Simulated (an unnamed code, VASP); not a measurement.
Ta2N: VASP beside the unnamed code

The input INCAR:

```
ALGO = Normal
EDIFF = 1E-6
ENCUT = 520
ISIF = 2
ISMEAR = 0
LASPH = True
LCHARG = False
LREAL = False
LWAVE = False
NBANDS = 50
NELM = 60
PREC = Accurate
SIGMA = 0.15
```

KPOINTS

```
k-points
0
Gamma
  9 9 8
```

File POSCAR:

```
Ta2N
1.0
    5.3763138840      0.0000000000      0.0000000000
   -2.6881569420      4.6560244023      0.0000000000
    0.0000000000      0.0000000000      4.6193288891
Ta N
6 3
Direct
    0.6908347477      0.6908347477      0.7526041962
    0.0000000000      0.3091652523      0.7526041962
    0.3091652523      0.0000000000      0.7526041962
    0.3091652523      0.3091652523      0.2473958038
    0.0000000000      0.6908347477      0.2473958038
    0.6908347477      0.0000000000      0.2473958038
    0.6666666667      0.3333333333      0.5000000000
    0.3333333333      0.6666666667      0.5000000000
    0.0000000000      0.0000000000      0.0000000000
```

Input for the unnamed code:

```yaml
crystal:
  lattice:
    - [5.376313884, 0.0, 0.0]
    - [-2.688156942, 4.6560244023, 0.0]
    - [0.0, 0.0, 4.6193288891]
  atoms:
    - { symbol: Ta, position: [0.6908347477, 0.6908347477, 0.7526041962] }
    - { symbol: Ta, position: [0.0, 0.3091652523, 0.7526041962] }
    - { symbol: Ta, position: [0.3091652523, 0.0, 0.7526041962] }
    - { symbol: Ta, position: [0.3091652523, 0.3091652523, 0.2473958038] }
    - { symbol: Ta, position: [0.0, 0.6908347477, 0.2473958038] }
    - { symbol: Ta, position: [0.6908347477, 0.0, 0.2473958038] }
    - { symbol: "N", position: [0.6666666667, 0.3333333333, 0.5] }
    - { symbol: "N", position: [0.3333333333, 0.6666666667, 0.5] }
    - { symbol: "N", position: [0.0, 0.0, 0.0] }
basis:
  ecutwfc: 520.0
kpoints:
  mp_grid: { grid: [9, 9, 8] }
hamiltonian:
  xc: lda
  pseudopotentials: { kind: paw, paw: { folder: soft_1 } }
scf:
  occupations: { method: gaussian, width: 0.15 }
output:
  forces: true
  stress: true
  eigenvalues: true
```

Alike in both runs: task single point; functional LDA; k mesh 9 × 9 × 8; occupations gaussian, width 0.15 eV; no spin polarisation.

|  | VASP | unnamed code |
| --- | --- | --- |
| version | VASP 6.6.1 | unnamed code |
| potentials or method | VASP PAW LDA potentials, release 64 (Ta_pv, N), cutoff 520 eV | scalar-relativistic, plane waves, PAW |
| valence electrons in the cell | 81 | 93 |

|  | VASP | unnamed code | unnamed code less VASP |
| --- | --- | --- | --- |
| gap on the k mesh at the Fermi level (eV) | none | none | - |
| pressure (GPa) | 9.1 | 7.4 | -1.67 |
| traceless stress, the component that is largest in VASP (GPa) | 15.40 | 15.41 | +0.012 |
| rms of the force components (eV/Å) | 1.895 | 1.875 | -0.0204 |

LDA's correlation is that of Perdew and Zunger in VASP and of Perdew and Wang (1992) in the unnamed code. Atom by atom the forces differ by 0.021 eV/Å (rms over components). A gap of «none» marks a metal or a gap that the smearing closes. VASP's potentials hold 81 valence electrons a cell and the unnamed code's 93, so a difference there can come from the potentials and not from the codes.

Neither program's run includes spin-orbit coupling.

Run times:

- unnamed code: 7.7 s of wall time on 4 threads of an AMD EPYC 7R43 (Zen 3), started by `dft run input.yaml --threads 4 --pin off --max-ram 8192MiB --backend cpu --events-out ev --progress --plain --runs-dir out`.

Each run was timed once on a host shared with other jobs, which can slow it. A time includes anything else that the run computed. The unnamed code was a development build.
